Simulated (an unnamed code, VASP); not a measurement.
## SiO2 in VASP and in the unnamed code

```
Si O
1.0
     4.15515    0.00000    0.00000
     0.00000    4.15515    0.00000
     0.00000    0.00000    2.72520
Si O
2 4
Cartesian
  2.0776 2.0776 1.3626
  0.0000 0.0000 0.0000
  2.8854 2.8854 0.0000
  0.8079 3.3473 1.3626
  1.2697 1.2697 0.0000
  3.3473 0.8079 1.3626
```

Alike in both runs: task single point; functional LDA; k mesh 6 × 6 × 8; occupations gaussian, width 0.05 eV; no spin polarisation.

|  | VASP | unnamed code |
| --- | --- | --- |
| version | VASP 6.6.1 | unnamed code |
| potentials or method | VASP PAW LDA potentials, release 64 (Si, O), cutoff 520 eV | scalar-relativistic, plane waves, PAW |
| valence electrons in the cell | 32 | 32 |

```tsv
	VASP	unnamed code	unnamed code less VASP
gap on the k mesh at the Fermi level (eV)	5.30	5.30	-0.001
least direct gap on the mesh (eV)	5.30	5.30	-0.001
pressure (GPa)	-7.5	-8.5	-0.99
traceless stress, the component that is largest in VASP (GPa)	-7.49	-8.01	-0.518
rms of the force components (eV/Å)	0.010	0.000	-0.0101
```

LDA's correlation is that of Perdew and Zunger in VASP and of Perdew and Wang (1992) in the unnamed code. Atom by atom the forces differ by 0.011 eV/Å (rms over components).

How long it took:

|  | VASP | unnamed code |
| --- | --- | --- |
| wall time | not given | 4.4 s |
| run on | 1 core | 2 threads |
| processor | Intel Xeon Platinum 8259CL (Skylake/Cascade Lake) | Arm Neoverse N1 |
| launch command | `mpirun -np 1 vasp_std > vasp.out` | `dft run input.yaml --threads 2 --pin off --max-ram 4096MiB --backend cpu --events-out ev --progress --plain --runs-dir out` |

Each run was timed once on a host shared with other jobs, which can slow it. A time includes anything else that the run computed. The unnamed code was a development build.
